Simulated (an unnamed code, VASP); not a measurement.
## AlRu in VASP and in the unnamed code

File INCAR:

```
SYSTEM = AlRu
ALGO = Normal
EDIFF = 1E-7
EDIFFG = -0.002
ENCUT = 500
GGA = CA
GGA_COMPAT = .FALSE.
IBRION = 2
ISIF = 3
ISMEAR = 0
LASPH = .TRUE.
LCHARG = .FALSE.
LREAL = .FALSE.
LWAVE = .FALSE.
NELM = 120
NELMIN = 4
NSW = 100
PREC = Accurate
SIGMA = 0.1
```

KPOINTS

```
k-points
0
G
  14 14 14
  0 0 0
```

POSCAR

```
AlRu
1.0
    2.9700000000      0.0000000000      0.0000000000
    0.0000000000      2.9700000000      0.0000000000
    0.0000000000      0.0000000000      2.9700000000
Ru Al
1 1
Direct
    0.0000000000      0.0000000000      0.0000000000
    0.5000000000      0.5000000000      0.5000000000
```

Input for the unnamed code:

```yaml
crystal:
  lattice:
    - [2.97, 0.0, 0.0]
    - [0.0, 2.97, 0.0]
    - [0.0, 0.0, 2.97]
  atoms:
    - { symbol: Ru, position: [0.0, 0.0, 0.0] }
    - { symbol: Al, position: [0.5, 0.5, 0.5] }
basis:
  ecutwfc: 420
kpoints:
  mp_grid: { grid: [14, 14, 14] }
hamiltonian:
  xc: lda
  pseudopotentials: { kind: paw, paw: { folder: soft_1 } }
scf:
  occupations: { method: gaussian, width: 0.1 }
output:
  forces: true
  stress: true
  eigenvalues: true
relax:
  adjacent_minimum: "off"
  f_tol: 0.002
  max_steps: 80
  cell: { stress_tol: 0.02 }
```

Alike in both runs: task relaxation of cell and atoms; functional LDA; k mesh 14 × 14 × 14; occupations gaussian, width 0.1 eV; no spin polarisation.

|  | VASP | unnamed code |
| --- | --- | --- |
| version | VASP 6.6.1 | unnamed code |
| potentials or method | VASP PAW LDA potentials, release 64 (Ru_pv, Al), cutoff 500 eV | scalar-relativistic, plane waves, PAW |
| valence electrons in the cell | 17 | 19 |

```csv
,VASP,unnamed code,unnamed code less VASP
"gap on the k mesh at the Fermi level, each at its own relaxed structure (eV)",none,none,-
relaxed volume (Å³/atom),12.92,12.89,-0.035
relaxed cell length with the largest relative difference (Å),2.957,2.954,-0.0026
```

LDA's correlation is that of Perdew and Zunger in VASP and of Perdew and Wang (1992) in the unnamed code. A gap of «none» marks a metal or a gap that the smearing closes. VASP's potentials hold 17 valence electrons a cell and the unnamed code's 19, so a difference there can come from the potentials and not from the codes.

Run times:

- unnamed code: 4.3 s of wall time on 2 threads of an AMD EPYC 7R13 (Zen 3), started by `dft run input.yaml --threads 2 --pin off --max-ram 32768MiB --backend cpu --events-out ev --progress --plain --runs-dir out`.

Each run was timed once on a shared host, so it is rough. The unnamed code's time covers its whole relaxation, of 5 steps. The unnamed code was a development build. These times show the scale of the cost.
